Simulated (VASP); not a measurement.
The system is SiGe.

```
CELL_PARAMETERS angstrom
3.98030 0.00000 0.00000
-1.99015 3.44704 0.00000
0.00000 0.00000 4.97512
ATOMIC_POSITIONS crystal
Ge 0.33333 0.66667 0.25000
Ge 0.66667 0.33333 0.75000
Si 0.66667 0.33333 0.25000
Si 0.33333 0.66667 0.75000
```

| Item | Value |
| --- | --- |
| Program | VASP 6.6.1 |
| Task | relaxation of cell and atoms |
| Functional | PBE |
| Potentials or basis | VASP PAW PBE potentials, release 64 (Ge_d, Si) |
| Cutoff | 600 eV |
| k mesh | 6 × 6 × 6 |
| Occupations | fermi-dirac, width 0.02 eV |
| Spin | no spin polarisation |

At the start: pressure 25.4 GPa; volume 17.07 Å³/atom.

**Question.** Where does the relaxation end?

**Answer.** Over 9 steps the energy falls by 291.8 meV/atom and the volume is 21.41 Å³/atom (+25.4 %); space group P6_3/mmc (No. 194, to 0.1 Å) before and after.

The path:
| step | energy change (eV) | largest force (eV/Å) | pressure (GPa) | volume (Å³) |
| --- | --- | --- | --- | --- |
| 1 | 0.0000 | 0.0000 | 25.43 | 68.26 |
| 2 | -0.8503 | 0.0000 | -6.72 | 98.62 |
| 3 | -1.1608 | 0.0000 | 0.05 | 85.71 |
| 4 | -1.1606 | 0.0000 | -0.32 | 86.09 |
| 5 | -1.1657 | 0.0000 | -0.33 | 85.94 |
| 6 | -1.1669 | 0.0000 | -0.17 | 85.82 |
| 7 | -1.1670 | 0.0000 | -0.14 | 85.84 |
| 8 | -1.1670 | 0.0000 | -0.12 | 85.84 |
| 9 | -1.1671 | 0.0000 | 0.03 | 85.62 |

Final structure:
```xyz
4
Lattice="4.2330 0.0000 0.0000 -2.1165 3.6659 0.0000 0.0000 0.0000 5.5176" Properties=species:S:1:pos:R:3 pbc="T T T"
Ge    0.0000    2.4439    1.3794
Ge    2.1165    1.2220    4.1382
Si    2.1165    1.2220    1.3794
Si    0.0000    2.4439    4.1382
```

Caveat: the volume moved by over 15 % at a fixed basis, so the end points are rough.

Cost: the PBE cell relaxation behind this (4 atoms in its input) took 1.9 min of wall time on one MPI rank of Intel Xeon 6975P-C (Granite Rapids). Launch command: `mpirun -np 1 vasp_std > vasp.out`. The host was shared with other jobs, which can slow a run.
